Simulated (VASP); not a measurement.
# Cr (P6_3/mmc) in VASP: notebook

The runs below take Cr through single point, with LDA.

All numbers are computed with VASP 6.6.1; they aren't measurements. Logs are shortened: lines on timing, memory, paths and dates and some standing lists are left out, and cuts for length are marked.

### 1 The cell of the first run

The structure is hexagonal, space group P6_3/mmc (No. 194). Conventional cell: a = 2.714 Å, b = 2.714 Å, c = 4.410 Å, α = 90.00°, β = 90.00°, γ = 120.00°. Cr (site symmetry -6m2) has 12 Cr at 2.71 Å within 3.6 Å.

This isn't the form of Cr at room conditions, which is bcc.

### 2 Single point, LDA

Input file INCAR:

```
PREC = Accurate ; ENCUT = 520
EDIFF = 1E-6 ; ISMEAR = -1
SIGMA = 0.03 ; LREAL = F
LASPH = T ; NELM = 60
ALGO = Normal ; ISIF = 2
LWAVE = F ; LCHARG = F
GGA = CA ; NBANDS = 19
```

Input file KPOINTS:

```
Automatic mesh
0
Gamma
  12 12 7
```

Input file POSCAR:

```
Cr
1.0
    2.7140000000      0.0000000000      0.0000000000
   -1.3570000000      2.3503929459      0.0000000000
    0.0000000000      0.0000000000      4.4100000000
Cr
2
Direct
    0.3333333333      0.6666666667      0.2500000000
    0.6666666667      0.3333333333      0.7500000000
```

Potentials or basis: VASP PAW LDA potentials, release 64 (Cr_pv).

On the command line:

```bash
$ cat potpaw_LDA.64/Cr_pv/POTCAR > POTCAR
$ mpirun -np 1 vasp_std > vasp.out
```

OUTCAR:

```text
PREC = Accurate
   ENCUT = 520
   EDIFF = 1E-6
   ISMEAR = -1
   LREAL = F
   LASPH = T
   NELM = 60
   ISIF = 2
   GGA = CA

 ion  position               nearest neighbor table
   1  0.333  0.667  0.250-   2 2.71   2 2.71   2 2.71   2 2.71   2 2.71   2 2.71
   2  0.667  0.333  0.750-   1 2.71   1 2.71   1 2.71   1 2.71   1 2.71   1 2.71

  LATTYP: Found a hexagonal cell.
 ALAT       =     2.7140000000
 C/A-ratio  =     1.6249078850

  Lattice vectors:

 A1 = (   2.7140000000,   0.0000000000,   0.0000000000)
 A2 = (  -1.3570000000,   2.3503929459,   0.0000000000)
 A3 = (   0.0000000000,   0.0000000000,   4.4100000000)

Analysis of symmetry for initial positions (statically):
=====================================================================
 Subroutine PRICEL returns:
 Original cell was already a primitive cell.

 Routine SETGRP: Setting up the symmetry group for a
 hexagonal supercell.

 Subroutine GETGRP returns: Found 24 space group operations
 (whereof 12 operations were pure point group operations)
 out of a pool of 24 trial point group operations.

The static configuration has the point symmetry D_3d.
 The point group associated with its full space group is D_6h.

Analysis of symmetry for dynamics (positions and initial velocities):
=====================================================================
 Subroutine PRICEL returns:
 Original cell was already a primitive cell.

 Routine SETGRP: Setting up the symmetry group for a
 hexagonal supercell.

 Subroutine GETGRP returns: Found 24 space group operations
 (whereof 12 operations were pure point group operations)
 out of a pool of 24 trial point group operations.

The dynamic configuration has the point symmetry D_3d.
 The point group associated with its full space group is D_6h.

 Subroutine INISYM returns: Found 24 space group operations
 (whereof 12 operations are pure point group operations),
 and found     1 'primitive' translations

----------------------------------------------------------------------------------------

                                     Primitive cell

  volume of cell :      28.1312

  direct lattice vectors                    reciprocal lattice vectors
     2.714000000  0.000000000  0.000000000     0.368459838  0.212730387  0.000000000
    -1.357000000  2.350392946  0.000000000     0.000000000  0.425460773  0.000000000
     0.000000000  0.000000000  4.410000000     0.000000000  0.000000000  0.226757370

  length of vectors
     2.714000000  2.714000000  4.410000000     0.425460773  0.425460773  0.226757370

  position of ions in fractional coordinates (direct lattice)
     0.333333333  0.666666667  0.250000000
     0.666666667  0.333333333  0.750000000

  ion indices of the primitive-cell ions
   primitive index   ion index
                 1           1
                 2           2

----------------------------------------------------------------------------------------

 KPOINTS: Automatic mesh

Automatic generation of k-mesh.
 Grid dimensions read from file:
 generate k-points for:   12   12    7

 Generating k-lattice:

  Cartesian coordinates                     Fractional coordinates (reciprocal lattice)
     0.030704986  0.017727532  0.000000000     0.083333333  0.000000000  0.000000000
     0.000000000  0.035455064  0.000000000     0.000000000  0.083333333  0.000000000
     0.000000000  0.000000000  0.032393910     0.000000000  0.000000000  0.142857143

  Length of vectors
     0.035455064  0.035455064  0.032393910

  Shift w.r.t. Gamma in fractional coordinates (k-lattice)
     0.000000000  0.000000000  0.000000000

 Subroutine IBZKPT returns following result:
 ===========================================

 Found     76 irreducible k-points:

 Following reciprocal coordinates:
            Coordinates               Weight
  0.000000  0.000000  0.000000      1.000000
  0.083333 -0.000000  0.000000      6.000000
  0.166667 -0.000000  0.000000      6.000000
  0.250000 -0.000000  0.000000      6.000000
  0.333333 -0.000000  0.000000      6.000000
  0.416667  0.000000  0.000000      6.000000
[... 16 lines left out ...]
  0.250000 -0.000000  0.142857     12.000000
  0.333333 -0.000000  0.142857     12.000000
 [... further k-points ...]
   k-points           NKPTS =     76   k-points in BZ     NKDIM =     76   number of bands    NBANDS=     19
   number of dos      NEDOS =    301   number of ions     NIONS =      2
   total plane-waves  NPLWV =  14400
   dimension x,y,z NGX =    20 NGY =   20 NGZ =   36
   dimension x,y,z NGXF=    40 NGYF=   40 NGZF=   72
   ions per type =               2
   NGX,Y,Z   is equivalent  to a cutoff of  12.25, 12.25, 13.57 a.u.
   NGXF,Y,Z  is equivalent  to a cutoff of  24.50, 24.50, 27.14 a.u.
 SYSTEM =  unknown system
   PREC   = accura    normal or accurate (medium, high low for compatibility)
   ISTART =      0    job   : 0-new  1-cont  2-samecut
   ICHARG =      2    charge: 1-file 2-atom 10-const
   ISPIN  =      1    spin polarized calculation?
   LNONCOLLINEAR =      F non collinear calculations
   LSORBIT =      F    spin-orbit coupling
   LASPH  =      T    aspherical Exc in radial PAW
   ENCUT  =  520.0 eV  38.22 Ry    6.18 a.u.   5.05  5.05  8.20*2*pi/ulx,y,z
   NELM   =     60;   NELMIN=  2; NELMDL= -5     # of ELM steps
   EDIFF  = 0.1E-05   stopping-criterion for ELM
   LREAL  =      F    real-space projection
   EDIFFG = 0.1E-04   stopping-criterion for IOM
   NSW    =      0    number of steps for IOM
   IBRION =     -1    ionic relax: 0-MD 1-quasi-New 2-CG
   NFREE  =      0    steps in history (QN), initial steepest desc. (CG)
   ISIF   =      2    stress and relaxation
   ISYM   =      2    0-nonsym 1-usesym 2-fastsym
   POTIM  = 0.5000    time-step for ionic-motion
   TEBEG  =    0.0;   TEEND  =   0.0 temperature during run
   PSTRESS=    0.0 pullay stress
   NELECT =      24.0000    total number of electrons
   NUPDOWN=      -1.0000    fix difference up-down
   EMIN   =  10.00;   EMAX   =-10.00  energy-range for DOS
   EFERMI =   0.00;   METHOD = LEGACY
   ISMEAR =    -1;   SIGMA  =   0.03  broadening in eV -4-tet -1-fermi 0-gaus
   EFERMI_NEDOS =   21; number of points for ismear=-14 and -15
   IALGO  =     38    algorithm
   IMIX   =      4    mixing-type and parameters
     AMIX     =   0.40;   BMIX     =  1.00
     AMIX_MAG =   1.60;   BMIX_MAG =  1.00
  volume/ion in A,a.u.               =      14.07        94.92
  Fermi-wavevector in a.u.,A,eV,Ry     =   1.552681  2.934142 32.801180  2.410819
  Thomas-Fermi vector in A             =   2.657021
   LORBIT       =      0    0 simple, 1 ext, 2 COOP (PROOUT), +10 PAW based schemes
   GGA     = CA    functional components
   LHFCALC =     F    Hartree Fock is set to
   AEXX    =    0.0000 exact exchange contribution
   IVDW    =     0    specifies the selected vdW correction
   LEPSILON=     F    determine dielectric tensor
   LRPA    =     F    only Hartree local field effects (RPA)
 non-spin polarized calculation
  energy-cutoff  :      520.00
  volume of cell :       28.13
 maximum number of plane-waves:       771
   NGX = 11   NGY = 11   NGZ = 17

 number of electron      24.0000005 magnetization

 Free energy of the ion-electron system (eV)
  ---------------------------------------------------
  ext. energy  EPLUGINS =         0.00000000
  ---------------------------------------------------
  free energy    TOTEN  =       -19.44757843 eV

  energy without entropy =      -19.42937334  energy(sigma->0) =      -19.43847589

 E-fermi :   8.0367     XC(G=0): -12.8676

 val. band max:        8.0361560014   @ k =   0.0833   0.0833   0.4286
 cond. band min:       8.0396480026   @ k =   0.2500  -0.0000   0.1429
 fundamental gap:      0.0034920011
 Fermi energy:         8.0367123604

 k-point     1 :       0.0000    0.0000    0.0000
  band No.  band energies     occupation
      1     -34.6623      2.00000
      2     -34.2600      2.00000
      3     -34.2600      2.00000
      4     -34.1914      2.00000
      5     -34.1914      2.00000
      6     -34.1577      2.00000
[... 11 lines left out ...]
     18       9.8168      0.00000
     19      13.6587      0.00000

 k-point     2 :       0.0833   -0.0000    0.0000
  band No.  band energies     occupation
      1     -34.6511      2.00000
      2     -34.2850      2.00000
      3     -34.2680      2.00000
      4     -34.2173      2.00000
      5     -34.1953      2.00000
      6     -34.1620      2.00000
[... 11 lines left out ...]
     18      10.6601      0.00000
     19      13.6588      0.00000

 k-point     3 :       0.1667   -0.0000    0.0000
  band No.  band energies     occupation
      1     -34.6191      2.00000
      2     -34.3535      2.00000
      3     -34.2893      2.00000
      4     -34.2870      2.00000
      5     -34.2064      2.00000
      6     -34.1750      2.00000
[... 11 lines left out ...]
     18      12.0260      0.00000
     19      13.6591      0.00000

 k-point     4 :       0.2500   -0.0000    0.0000
  band No.  band energies     occupation
      1     -34.5711      2.00000
      2     -34.4479      2.00000
      3     -34.3797      2.00000
      4     -34.3175      2.00000
      5     -34.2226      2.00000
      6     -34.1969      2.00000
[... 11 lines left out ...]
     18      13.5491      0.00000
     19      13.6595      0.00000

 k-point     5 :       0.3333   -0.0000    0.0000
  band No.  band energies     occupation
      1     -34.5430      2.00000
      2     -34.5151      2.00000
      3     -34.4698      2.00000
      4     -34.3448      2.00000
      5     -34.2393      2.00000
      6     -34.2267      2.00000
[... 11 lines left out ...]
     18      13.6655      0.00000
     19      13.8472      0.00000
[... 334 lines left out ...]
      2     -34.2809      2.00000
      3     -34.2645      2.00000
      4     -34.2273      2.00000
      5     -34.1989      2.00000
      6     -34.1802      2.00000
[... 11 lines left out ...]
     18      10.3969      0.00000
     19      13.6621      0.00000

 k-point    22 :       0.1667   -0.0000    0.1429
  band No.  band energies     occupation
      1     -34.6013      2.00000
      2     -34.3470      2.00000
      3     -34.2993      2.00000
      4     -34.2853      2.00000
      5     -34.2106      2.00000
      6     -34.1879      2.00000
[... 11 lines left out ...]
     18      11.4627      0.00000
     19      13.6629      0.00000

 k-point    23 :       0.2500   -0.0000    0.1429
  band No.  band energies     occupation
      1     -34.5675      2.00000
      2     -34.4324      2.00000
      3     -34.3910      2.00000
      4     -34.3128      2.00000
      5     -34.2273      2.00000
      6     -34.2051      2.00000
[... 11 lines left out ...]
     18      12.5754      0.00000
     19      13.6661      0.00000

 k-point    24 :       0.3333   -0.0000    0.1429
  band No.  band energies     occupation
      1     -34.5741      2.00000
      2     -34.4935      2.00000
      3     -34.4572      2.00000
      4     -34.3396      2.00000
      5     -34.2445      2.00000
      6     -34.2299      2.00000
[... 11 lines left out ...]
     18      13.5162      0.00000
     19      13.6736      0.00000

 [... further k-points ...]
[... 5 lines left out ...]
  --------------------------------------------------------------------------------------
  -------------------------------------------------------------------------------------
  Total       -7.3335186     -7.3335186     -5.9520955      0.0000000     -0.0000000      0.0000000
  in kB     -417.6707592   -417.6707592   -338.9936528      0.0000000     -0.0000000      0.0000000
  external PRESSURE =    -391.4450571 kB  Pullay stress =       0.0000000 kB

 VOLUME and BASIS-vectors are now :
 -----------------------------------------------------------------------------
  energy-cutoff  :      520.00
  volume of cell :       28.13
      direct lattice vectors                 reciprocal lattice vectors
     2.714000000  0.000000000  0.000000000     0.368459838  0.212730387  0.000000000
    -1.357000000  2.350392946  0.000000000     0.000000000  0.425460773  0.000000000
     0.000000000  0.000000000  4.410000000     0.000000000  0.000000000  0.226757370

 POSITION                                       TOTAL-FORCE (eV/Angst)
 -----------------------------------------------------------------------------------
     -0.00000      1.56693      1.10250         0.000000     -0.000000      0.000000
      1.35700      0.78346      3.30750        -0.000000      0.000000      0.000000
 -----------------------------------------------------------------------------------
    total drift:                               -0.000000      0.000000     -0.000000

  FREE ENERGIE OF THE ION-ELECTRON SYSTEM (eV)
  ---------------------------------------------------
  free  energy   TOTEN  =       -19.4475784273 eV

  energy  without entropy=      -19.4293733446  energy(sigma->0) =      -19.43847589
```

It took 31 s on 1 thread of Intel Xeon Platinum 8375C at 2.90GHz (Ice Lake), shared host; peak memory 0.14 GiB.

Results:

| Property | Result |
| --- | --- |
| Free energy | -19.4476 eV |
| Pressure | -39.1 GPa |
| Band gap on the k mesh | zero (bands 12 and 13 overlap by 0.91 eV) |

Levels at points of the mesh, in eV from the Fermi level:
```
           k point  band 10  band 11  band 12  band 13  band 14  band 15
(0.00, 0.00, 0.00)    -0.31    -0.31     0.07     0.07     0.52     0.52
(0.50, 0.00, 0.00)    -0.87    -0.45    -0.35     0.08     1.95     2.06
```

Caveat: the cell stands under tension; the run has no spin polarisation. Spin polarisation is off, so any magnetic state and its effect on volume and gap are missing.

### 3 Single point, LDA, collinear spin, antiferromagnetic start

Input file INCAR:

```
SYSTEM = Cr
PREC = Accurate
ENCUT = 520
EDIFF = 1E-6
ISMEAR = -1
SIGMA = 0.03
LREAL = .False.
LASPH = .True.
NELM = 150
ALGO = Normal
ISIF = 2
LWAVE = .False.
LCHARG = .False.
ISPIN = 2
MAGMOM = 3 -3
LORBIT = 11
LMAXMIX = 4
NBANDS = 23
```

Input file KPOINTS:

```
regular mesh
0
Gamma
  12 12 7
  0 0 0
```

POSCAR is that of step 2.

Potentials or basis: VASP PAW LDA potentials, release 64 (Cr_pv).

On the command line:

```bash
$ cat potpaw_LDA.64/Cr_pv/POTCAR > POTCAR
$ mpirun -np 1 vasp_std > vasp.out
```

It took 1.8 min on 1 thread of Intel Xeon Platinum 8375C at 2.90GHz (Ice Lake), shared host; peak memory 0.18 GiB.

It converged, with:

* Free energy: -19.4476 eV
* Pressure: -39.1 GPa
* Band gap on the k mesh: zero (filled and empty bands overlap)
* Net moment: 0.00 μB per cell
* Valence electrons inside the program's atomic spheres: Cr 10.73

Stress tensor (GPa, compression positive):
```
-41.76   0.00   0.00
  0.00 -41.76   0.00
  0.00   0.00 -33.88
```

Levels at points of the mesh, in eV from the Fermi level:
Spin up:
```
           k point  band 8  band 9  band 10  band 11  band 12  band 13  band 14  band 15  band 16  band 17
(0.00, 0.00, 0.00)   -3.30   -0.32    -0.31    -0.31     0.07     0.07     0.52     0.52     0.67     1.78
(0.50, 0.00, 0.00)   -2.84   -2.53    -0.87    -0.45    -0.35     0.08     1.95     2.06     2.12     3.28
```
Spin down:
| k point | band 10 | band 11 | band 12 | band 13 | band 14 | band 15 |
| --- | --- | --- | --- | --- | --- | --- |
| (0.00, 0.00, 0.00) | -0.31 | -0.31 | 0.07 | 0.07 | 0.52 | 0.52 |
| (0.50, 0.00, 0.00) | -0.87 | -0.45 | -0.35 | 0.08 | 1.95 | 2.06 |

Caveat: the cell stands under tension; an empty level that is flat over the whole mesh can mark a ghost state of the potentials, or a narrow d or f band.
